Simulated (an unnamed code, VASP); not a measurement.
# Two plane-wave programs on CdS

Contents of INCAR:

```
PREC = Accurate
ENCUT = 520
EDIFF = 1E-6
ISMEAR = 0
SIGMA = 0.05
LREAL = F
LASPH = T
NELM = 80
ALGO = Normal
ISIF = 2
LWAVE = F
LCHARG = F
GGA = PE
NBANDS = 26
```

The input KPOINTS:

```
Automatic mesh
0
Gamma
  10 10 6
```

File POSCAR:

```
CdS
1.0
    4.1435162022      0.0000000000      0.0000000000
   -2.0717581011      3.5883902921      0.0000000000
    0.0000000000      0.0000000000      6.7206336677
Cd S
2 2
Direct
    0.3333333333      0.6666666667      0.0039225639
    0.6666666667      0.3333333333      0.5039225639
    0.3333333333      0.6666666667      0.3810774361
    0.6666666667      0.3333333333      0.8810774361
```

Input for the unnamed code:

```yaml
crystal:
  lattice:
    - [4.1435162022, 0.0, 0.0]
    - [-2.0717581011, 3.5883902921, 0.0]
    - [0.0, 0.0, 6.7206336677]
  atoms:
    - { symbol: Cd, position: [0.3333333333, 0.6666666667, 0.0039225639] }
    - { symbol: Cd, position: [0.6666666667, 0.3333333333, 0.5039225639] }
    - { symbol: S, position: [0.3333333333, 0.6666666667, 0.3810774361] }
    - { symbol: S, position: [0.6666666667, 0.3333333333, 0.8810774361] }
basis:
  ecutwfc: 420
  ecutrho_ratio: 4
kpoints:
  mp_grid: { grid: [10, 10, 6] }
hamiltonian:
  xc: pbe
scf:
  occupations: { method: gaussian, width: 0.05 }
output:
  forces: true
  stress: true
  eigenvalues: true
  eigenstates:
    kpoints:
      - [0.0, 0.0, 0.0]
      - [0.007913533, -0.003956767, 0.0]
      - [-0.007913533, 0.003956767, 0.0]
      - [0.0, 0.006853321, 0.0]
      - [0.0, -0.006853321, 0.0]
      - [0.0, 0.0, 0.012835465]
      - [0.0, 0.0, -0.012835465]
      - [0.005595713, 0.002048173, 0.0]
      - [-0.005595713, -0.002048173, 0.0]
      - [0.005595713, -0.002797856, 0.009076044]
      - [-0.005595713, 0.002797856, -0.009076044]
      - [0.0, 0.004846029, 0.009076044]
      - [0.0, -0.004846029, -0.009076044]
      - [0.00456888, 0.001672326, 0.007410559]
      - [-0.00456888, -0.001672326, -0.007410559]
      - [0.0, 0.0, 0.0]
      - [0.007913533, -0.003956767, 0.0]
      - [-0.007913533, 0.003956767, 0.0]
      - [0.0, 0.006853321, 0.0]
      - [0.0, -0.006853321, 0.0]
      - [0.0, 0.0, 0.012835465]
      - [0.0, 0.0, -0.012835465]
      - [0.005595713, 0.002048173, 0.0]
      - [-0.005595713, -0.002048173, 0.0]
      - [0.005595713, -0.002797856, 0.009076044]
      - [-0.005595713, 0.002797856, -0.009076044]
      - [0.0, 0.004846029, 0.009076044]
      - [0.0, -0.004846029, -0.009076044]
      - [0.00456888, 0.001672326, 0.007410559]
      - [-0.00456888, -0.001672326, -0.007410559]
    de_dk: true
    e_range: [-1.20796617039, 1.2065441547]
```

Alike in both runs: task single point; functional PBE; k mesh 10 × 10 × 6; occupations gaussian, width 0.05 eV; no spin polarisation.

|  | VASP | unnamed code |
| --- | --- | --- |
| version | VASP 6.6.1 | unnamed code |
| potentials or method | VASP PAW PBE potentials, release 64 (Cd, S) | scalar-relativistic, plane waves, PAW |
| plane-wave cutoff (eV) | 520 | 420 |
| valence electrons in the cell | 36 | 52 |

|  | VASP | unnamed code | unnamed code less VASP |
| --- | --- | --- | --- |
| gap on the k mesh at the Fermi level (eV) | 1.22 | 1.21 | -0.003 |
| least direct gap on the mesh (eV) | 1.22 | 1.21 | -0.003 |
| pressure (GPa) | 2.8 | 2.4 | -0.35 |
| traceless stress, the component that is largest in VASP (GPa) | 0.14 | 0.13 | -0.004 |

The functional is the same, so the differences come from potentials, cutoffs and numerics. VASP's potentials hold 36 valence electrons a cell and the unnamed code's 52, so a difference there can come from the potentials and not from the codes.

Time and hardware:

|  | unnamed code | VASP |
| --- | --- | --- |
| wall time | 7.7 s | not given |
| run on | 4 threads | 1 core |
| processor | Arm Neoverse V1 | virtual AMD Turin |
| launch command | `dft run input.yaml --threads 4 --pin off --max-ram 9216MiB --backend cpu --events-out ev --progress --plain --runs-dir out` | `mpirun -np 1 vasp_std > vasp.out` |

Each run was timed once on a host shared with other jobs, which can slow it. A run may also have computed things that aren't shown. The unnamed code was a development build. These times show the scale of the cost.
